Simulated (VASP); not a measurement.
# TiB (F-43m) in VASP: elastic constants with LDA

Aim: the elastic constants of TiB with LDA.

Program: VASP 6.6.1. These are calculated values, not measurements. Logs are shortened: lines on timing, memory, paths and dates and some standing lists are left out, and cuts for length are marked.

## (1) The cell of the first run

Symmetry: F-43m, No. 216, cubic system. Conventional cell: a = 4.797 Å, b = 4.797 Å, c = 4.797 Å, α = 90.00°, β = 90.00°, γ = 90.00°. Within 2.8 Å of Ti (site symmetry -43m) lie 4 B at 2.08 Å. Within 2.8 Å of B (site symmetry -43m) lie 4 Ti at 2.08 Å.

## (2) Elastic constants, LDA

Contents of INCAR:

```
PREC     = Accurate       # precision mode
ENCUT    = 600            # plane-wave cutoff, eV
EDIFF    = 1E-8           # SCF threshold, eV
ISMEAR   = -1             # smearing method
SIGMA    = 0.15           # smearing width, eV
LREAL    = F              # projectors in reciprocal space
LASPH    = T              # aspherical terms in the spheres
NELM     = 100            # most SCF steps
ALGO     = Normal         # electronic algorithm
ISIF     = 3              # what is computed and relaxed
LWAVE    = F              # write WAVECAR
LCHARG   = F              # write CHGCAR
GGA      = CA             # functional
NBANDS   = 14             # bands
IBRION   = 6              # ionic algorithm
NFREE    = 2            
POTIM    = 0.015          # step
NSW      = 1              # ionic steps
```

Contents of KPOINTS:

```
regular mesh
0
Gamma
  16 16 16
```

Contents of POSCAR:

```
TiB
1.0
    0.0000000000      2.3986911122      2.3986911122
    2.3986911122      0.0000000000      2.3986911122
    2.3986911122      2.3986911122      0.0000000000
Ti B
1 1
Direct
    0.7500000000      0.7500000000      0.7500000000
    0.0000000000      0.0000000000      0.0000000000
```

Potentials or basis: VASP PAW LDA potentials, release 64 (Ti_sv, B).

Command:

```bash
$ cat potpaw_LDA.64/Ti_sv/POTCAR potpaw_LDA.64/B/POTCAR > POTCAR
$ mpirun -np 1 vasp_std > vasp.out
```

OUTCAR:

```text
PREC = Accurate
   ENCUT = 600
   EDIFF = 1E-8
   ISMEAR = -1
   LREAL = F
   LASPH = T
   NELM = 100
   ISIF = 3
   GGA = CA
   IBRION = 6
   NFREE = 2
   POTIM = 0.015
   NSW = 1

 ion  position               nearest neighbor table
   1  0.750  0.750  0.750-   2 2.08   2 2.08   2 2.08   2 2.08
   2  0.000  0.000  0.000-   1 2.08   1 2.08   1 2.08   1 2.08

  LATTYP: Found a face centered cubic cell.
 ALAT       =     4.7973822244

  Lattice vectors:

 A1 = (   0.0000000000,   2.3986911122,   2.3986911122)
 A2 = (   2.3986911122,   0.0000000000,   2.3986911122)
 A3 = (   2.3986911122,   2.3986911122,   0.0000000000)

Analysis of symmetry for initial positions (statically):
=====================================================================
 Subroutine PRICEL returns:
 Original cell was already a primitive cell.

 Routine SETGRP: Setting up the symmetry group for a
 face centered cubic supercell.

 Subroutine GETGRP returns: Found 24 space group operations
 (whereof 24 operations were pure point group operations)
 out of a pool of 48 trial point group operations.

The static configuration has the point symmetry T_d .

Analysis of symmetry for dynamics (positions and initial velocities):
=====================================================================
 Subroutine PRICEL returns:
 Original cell was already a primitive cell.

 Routine SETGRP: Setting up the symmetry group for a
 face centered cubic supercell.

 Subroutine GETGRP returns: Found 24 space group operations
 (whereof 24 operations were pure point group operations)
 out of a pool of 48 trial point group operations.

The dynamic configuration has the point symmetry T_d .

 Subroutine INISYM returns: Found 24 space group operations
 (whereof 24 operations are pure point group operations),
 and found     1 'primitive' translations

----------------------------------------------------------------------------------------

                                     Primitive cell

  volume of cell :      27.6028

  direct lattice vectors                    reciprocal lattice vectors
     0.000000000  2.398691112  2.398691112    -0.208447014  0.208447014  0.208447014
     2.398691112  0.000000000  2.398691112     0.208447014 -0.208447014  0.208447014
     2.398691112  2.398691112  0.000000000     0.208447014  0.208447014 -0.208447014

  length of vectors
     3.392261503  3.392261503  3.392261503     0.361040819  0.361040819  0.361040819

  position of ions in fractional coordinates (direct lattice)
     0.750000000  0.750000000  0.750000000
     0.000000000  0.000000000  0.000000000

  ion indices of the primitive-cell ions
   primitive index   ion index
                 1           1
                 2           2

----------------------------------------------------------------------------------------

 KPOINTS: regular mesh

Automatic generation of k-mesh.
 Grid dimensions read from file:
 generate k-points for:   16   16   16

 Generating k-lattice:

  Cartesian coordinates                     Fractional coordinates (reciprocal lattice)
    -0.013027938  0.013027938  0.013027938     0.062500000  0.000000000  0.000000000
     0.013027938 -0.013027938  0.013027938     0.000000000  0.062500000  0.000000000
     0.013027938  0.013027938 -0.013027938     0.000000000  0.000000000  0.062500000

  Length of vectors
     0.022565051  0.022565051  0.022565051

[... 108 lines left out ...]
  -------------------------------------------------------------------------------------
  Total        0.8923834      0.8923834      0.8923834      0.0000000      0.0000000      0.0000000
  in kB       51.7975360     51.7975360     51.7975360      0.0000000      0.0000000      0.0000000
  external PRESSURE =      51.7975360 kB  Pullay stress =       0.0000000 kB
[... 89 lines left out ...]
  FREE ENERGIE OF THE ION-ELECTRON SYSTEM (eV)
  ---------------------------------------------------
  free  energy   TOTEN  =       -14.4585119090 eV

  energy  without entropy=      -14.3421107008  energy(sigma->0) =      -14.40031130

[... ionic steps 4 to 14 ...]

--------------------------------------- Ionic step       15  -------------------------------------------

 number of electron      15.0000001 magnetization

------------------------ aborting loop because EDIFF is reached ----------------------------------------
[... 67 lines left out ...]
--------------------------------------- Ionic step       17  -------------------------------------------

 number of electron      15.0000002 magnetization

 Free energy of the ion-electron system (eV)
  ---------------------------------------------------
  ext. energy  EPLUGINS =         0.00000000
  ---------------------------------------------------
  free energy    TOTEN  =       -14.47254853 eV

  energy without entropy =      -14.35383994  energy(sigma->0) =      -14.41319423

 E-fermi :   5.2825     XC(G=0): -11.1176

 val. band max:        5.2779769833   @ k =   0.0000   0.3125   0.3125
 cond. band min:       5.2939636086   @ k =   0.2500  -0.2500  -0.2500
 fundamental gap:      0.0159866253
 Fermi energy:         5.2824724424

 k-point     1 :       0.0000    0.0000    0.0000
  band No.  band energies     occupation
      1     -49.9508      2.00000
      2     -26.5494      2.00000
      3     -26.5478      2.00000
      4     -26.5464      2.00000
      5      -2.6351      2.00000
      6       4.1139      1.99917
      7       4.1337      1.99906
      8       4.1551      1.99891
      9       7.5444      0.00000
     10       7.5445      0.00000
     11      14.1748      0.00000
     12      14.3705      0.00000
     13      14.4710      0.00000
     14      14.5115      0.00000
[... 377 lines left out ...]
      1     -49.9487      2.00000
      2     -26.5657      2.00000
      3     -26.5539      2.00000
      4     -26.5493      2.00000
      5      -2.4443      2.00000
      6       3.9967      1.99962
      7       4.1994      1.99854
      8       4.2273      1.99824
      9       7.4323      0.00000
     10       7.5462      0.00000
     11      13.9537      0.00000
     12      14.0474      0.00000
     13      14.4212      0.00000
     14      14.6296      0.00000

 [... further k-points ...]

------------------------ aborting loop because EDIFF is reached ----------------------------------------

  FORCE on cell =-STRESS in cart. coord.  units (eV):
  Direction    XX          YY          ZZ          XY          YZ          ZX
  --------------------------------------------------------------------------------------
  -------------------------------------------------------------------------------------
  Total        0.8898405      0.8968017      0.8968017     -0.0000000      0.1968729      0.0000000
  in kB       51.6499329     52.0539916     52.0539916     -0.0000000     11.4272987      0.0000000
  external PRESSURE =      51.9193054 kB  Pullay stress =       0.0000000 kB
[... 17 lines left out ...]
  FREE ENERGIE OF THE ION-ELECTRON SYSTEM (eV)
  ---------------------------------------------------
  free  energy   TOTEN  =       -14.4725485305 eV

  energy  without entropy=      -14.3538399372  energy(sigma->0) =      -14.41319423

 INTERNAL STRAIN TENSORS FROM STRAINED CELLS
 ============================================

 INTERNAL STRAIN TENSOR FOR ION    1 for displacements in x,y,z  (eV/Angst):
          X           Y           Z          XY          YZ          ZX
  --------------------------------------------------------------------------------
  x     0.00000     0.00000     0.00000     0.00000    13.10445    -0.00000
  y     0.00000     0.00000     0.00000     0.00000    -0.00000    13.10505
  z     0.00000     0.00000     0.00000    13.10513    -0.00000    -0.00000

 INTERNAL STRAIN TENSORS FROM DISPLACED ATOMS
 ============================================

 INTERNAL STRAIN TENSOR FOR ION    1 for displacements in x,y,z  (eV/Angst):
          X           Y           Z          XY          YZ          ZX
  --------------------------------------------------------------------------------
  x    -0.00000     0.00000     0.00000     0.00000    13.09861     0.00000
  y    -0.00000     0.00000    -0.00000     0.00000     0.00000    13.09861
  z     0.00000     0.00000    -0.00000    13.09861     0.00000     0.00000

 INTERNAL STRAIN TENSOR FOR ION    2 for displacements in x,y,z  (eV/Angst):
          X           Y           Z          XY          YZ          ZX
  --------------------------------------------------------------------------------
  x     0.00000     0.00000     0.00000    -0.00000   -13.10876     0.00000
  y     0.00000    -0.00000     0.00000     0.00000    -0.00000   -13.10876
  z     0.00000     0.00000     0.00000   -13.10876     0.00000    -0.00000

 Eigenvectors and eigenvalues of the dynamical matrix
 ----------------------------------------------------

   1 f  =   17.246278 THz   108.361559 2PiTHz  575.273905 cm-1    71.324842 meV
             X         Y         Z           dx          dy          dz
      3.598037  3.598037  3.598037     0.429191   -0.000000   -0.000000
      0.000000  0.000000  0.000000    -0.903214   -0.000000   -0.000000
[... 21 lines left out ...]
   6 f/i=    0.000073 THz     0.000459 2PiTHz    0.002438 cm-1     0.000302 meV
             X         Y         Z           dx          dy          dz
      3.598037  3.598037  3.598037    -0.451607    0.638668    0.451607
      0.000000  0.000000  0.000000    -0.214596    0.303484    0.214596

--------------------------------------------------------------------------------------------------------

 ELASTIC MODULI CONTR FROM IONIC RELAXATION (kBar)
 Direction    XX          YY          ZZ          XY          YZ          ZX
 --------------------------------------------------------------------------------
 XX          -0.0000      0.0000      0.0000     -0.0000      0.0000      0.0000
 YY           0.0000     -0.0000      0.0000     -0.0000     -0.0000     -0.0000
 ZZ           0.0000      0.0000     -0.0000      0.0000     -0.0000      0.0000
 XY          -0.0000     -0.0000      0.0000   -928.5468     -0.0000     -0.0000
 YZ           0.0000     -0.0000     -0.0000     -0.0000   -928.5468     -0.0000
 ZX           0.0000     -0.0000      0.0000     -0.0000     -0.0000   -928.5468
 --------------------------------------------------------------------------------

 TOTAL ELASTIC MODULI (kBar)
 Direction    XX          YY          ZZ          XY          YZ          ZX
 --------------------------------------------------------------------------------
 XX         915.5483   1420.8583   1420.8583     -0.0000      0.0000      0.0000
 YY        1420.8583    915.5483   1420.8583     -0.0000     -0.0000     -0.0000
 ZZ        1420.8583   1420.8583    915.5483      0.0000     -0.0000      0.0000
 XY          -0.0000     -0.0000      0.0000    -76.7891     -0.0000      0.0000
 YZ           0.0000     -0.0000     -0.0000     -0.0000    -76.7891      0.0000
 ZX           0.0000     -0.0000      0.0000      0.0000      0.0000    -76.7891
 --------------------------------------------------------------------------------
```

Run time: 30 min. Hardware: 1 thread of Intel Xeon 6975P-C (Granite Rapids), shared host; peak memory 0.9 GiB.

Results:

```
Elastic constants C11, C12, C44 : 97, 147, -8 GPa
Voigt bulk modulus              : 130 GPa
Highest phonon frequency at Γ   : 575 cm⁻¹
```

Phonon frequencies in cm⁻¹ (negative: imaginary):
| q point | frequencies |
| --- | --- |
| (0.000, 0.000, 0.000) | 0 0 0 575 575 575 |

Elastic tensor in Voigt notation (GPa, in the Cartesian axes of the cell as first typed):
```
 97 147 147   0   0   0
147  97 147   0   0   0
147 147  97   0   0   0
  0   0   0  -8   0   0
  0   0   0   0  -8   0
  0   0   0   0   0  -8
```

Clamped-ion elastic tensor (GPa):
```
 97 147 147   0   0   0
147  97 147   0   0   0
147 147  97   0   0   0
  0   0   0  85   0   0
  0   0   0   0  85   0
  0   0   0   0   0  85
```

Pressure term: the cell is under a pressure of 5.2 GPa, the mean of the first three numbers on OUTCAR's first "in kB" line. With IBRION = 6, VASP's tables follow a convention in which the nine constants of the upper-left block (C11, C12, …, C33) lack the cell's pressure, while stability, moduli and sound speeds follow from the slopes of stress against strain, which include it. So 5.2 GPa was added to those nine, and the others, such as C44, are unchanged. That makes C11 97 GPa in place of 92, and the Voigt bulk modulus 130 GPa in place of 125. The table in the OUTCAR excerpt is as VASP printed it.

Caveat: the cell is under stress, which shifts elastic constants; the elastic tensor has a negative eigenvalue, so either the cell is unstable as it stands or the mesh is too thin.
